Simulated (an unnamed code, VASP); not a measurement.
Two plane-wave programs on Cs2Br

```
Cs Br
1.0
     7.15396    0.00000    0.00000
     0.00000    7.37179    0.00000
     0.00000    0.00000    4.81517
Cs Br
4 2
Direct
  0.22500 0.82500 0.50000
  0.72500 0.67500 0.00000
  0.77500 0.17500 0.50000
  0.27500 0.32500 0.00000
  0.50000 0.50000 0.50000
  0.00000 0.00000 0.00000
```

Alike in both runs: task single point; functional PBE; k mesh 4 × 4 × 4; occupations gaussian, width 0.1 eV; no spin polarisation.

|  | VASP | unnamed code |
| --- | --- | --- |
| version | VASP 6.6.1 | unnamed code |
| potentials or method | VASP PAW PBE potentials, release 64 (Cs_sv, Br) | scalar-relativistic, plane waves, PAW |
| plane-wave cutoff (eV) | 520 | 420 |
| valence electrons in the cell | 50 | 50 |

```tsv
	VASP	unnamed code	unnamed code less VASP
gap on the k mesh at the Fermi level (eV)	none	none	-
pressure (GPa)	9.1	9.0	-0.11
traceless stress, the component that is largest in VASP (GPa)	-0.17	-0.17	+0.004
rms of the force components (eV/Å)	0.097	0.096	-0.0017
```

Atom by atom the forces differ by 0.002 eV/Å (rms over components). A gap of «none» marks a metal or a gap that the smearing closes.

Neither program's run includes spin-orbit coupling.

Cost of the runs:

- unnamed code: 16 s of wall time on 1 thread of an Arm Neoverse V1, started by `dft run input.yaml --threads 1 --pin off --max-ram 2560MiB --backend cpu --events-out ev --progress --plain --runs-dir out`.

Each run was timed once on a host shared with other jobs, which can slow it. A time includes anything else that the run computed. The unnamed code was a development build. These times show the scale of the cost.
